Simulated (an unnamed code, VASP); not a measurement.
## SiC: VASP beside the unnamed code

The input INCAR:

```
SYSTEM = SiC
PREC     = Accurate       ! precision mode
ENCUT    = 520            ! plane-wave cutoff, eV
EDIFF    = 1E-6           ! SCF threshold, eV
ISMEAR   = 0              ! smearing method
SIGMA    = 0.05           ! smearing width, eV
LREAL    = .False.        ! projectors in reciprocal space
LASPH    = .True.         ! aspherical terms in the spheres
NELM     = 60             ! most SCF steps
ALGO     = Normal         ! electronic algorithm
ISIF     = 2              ! what is computed and relaxed
LWAVE    = .False.        ! write WAVECAR
LCHARG   = .True.         ! write CHGCAR
GGA      = CA             ! functional
LELF     = .True.         ! ELF
LVHAR    = .True.       
NBANDS   = 16             ! bands
```

Contents of KPOINTS:

```
regular mesh
0
Gamma
  12 12 6
  0 0 0
```

The input POSCAR:

```
SiC
1.0
    3.0561890961      0.0000000000      0.0000000000
   -1.5280945481      2.6467373960      0.0000000000
    0.0000000000      0.0000000000      5.0161734257
Si C
2 2
Direct
    0.3333333333      0.6666666667      0.0046041256
    0.6666666667      0.3333333333      0.5046041256
    0.3333333333      0.6666666667      0.4252507829
    0.6666666667      0.3333333333      0.9252507829
```

Input for the unnamed code:

```yaml
crystal:
  lattice:
    - [3.0561890961, 0.0, 0.0]
    - [-1.5280945481, 2.646737396, 0.0]
    - [0.0, 0.0, 5.0161734257]
  atoms:
    - { symbol: Si, position: [0.3333333333, 0.6666666667, 0.0046041256] }
    - { symbol: Si, position: [0.6666666667, 0.3333333333, 0.5046041256] }
    - { symbol: C, position: [0.3333333333, 0.6666666667, 0.4252507829] }
    - { symbol: C, position: [0.6666666667, 0.3333333333, 0.9252507829] }
basis:
  ecutwfc: 520.0
kpoints:
  mp_grid: { grid: [12, 12, 6] }
hamiltonian:
  xc: lda
  pseudopotentials: { kind: paw, paw: { folder: soft_1 } }
scf:
  occupations: { method: gaussian, width: 0.05 }
output:
  forces: true
  stress: true
  eigenvalues: true
```

Alike in both runs: task single point; functional LDA; k mesh 12 × 12 × 6; occupations gaussian, width 0.05 eV; no spin polarisation.

|  | VASP | unnamed code |
| --- | --- | --- |
| version | VASP 6.6.1 | unnamed code |
| potentials or method | VASP PAW LDA potentials, release 64 (Si, C), cutoff 520 eV | scalar-relativistic, plane waves, PAW |
| valence electrons in the cell | 16 | 16 |

```csv
,VASP,unnamed code,unnamed code less VASP
gap on the k mesh at the Fermi level (eV),1.54,1.55,+0.012
least direct gap on the mesh (eV),3.83,3.82,-0.006
pressure (GPa),4.5,4.2,-0.33
"traceless stress, the component that is largest in VASP (GPa)",-11.15,-11.02,+0.122
rms of the force components (eV/Å),1.333,1.328,-0.0046
```

LDA's correlation is that of Perdew and Zunger in VASP and of Perdew and Wang (1992) in the unnamed code. Atom by atom the forces differ by 0.005 eV/Å (rms over components).

Time and hardware:

- unnamed code: 10 s of wall time on 1 thread of an Arm Neoverse N1, started by `dft run input.yaml --threads 1 --pin off --max-ram 2048MiB --backend cpu --events-out ev --progress --plain --runs-dir out`.

Each run was timed once on a host shared with other jobs, which can slow it. A time includes anything else that the run computed. The unnamed code was a development build.
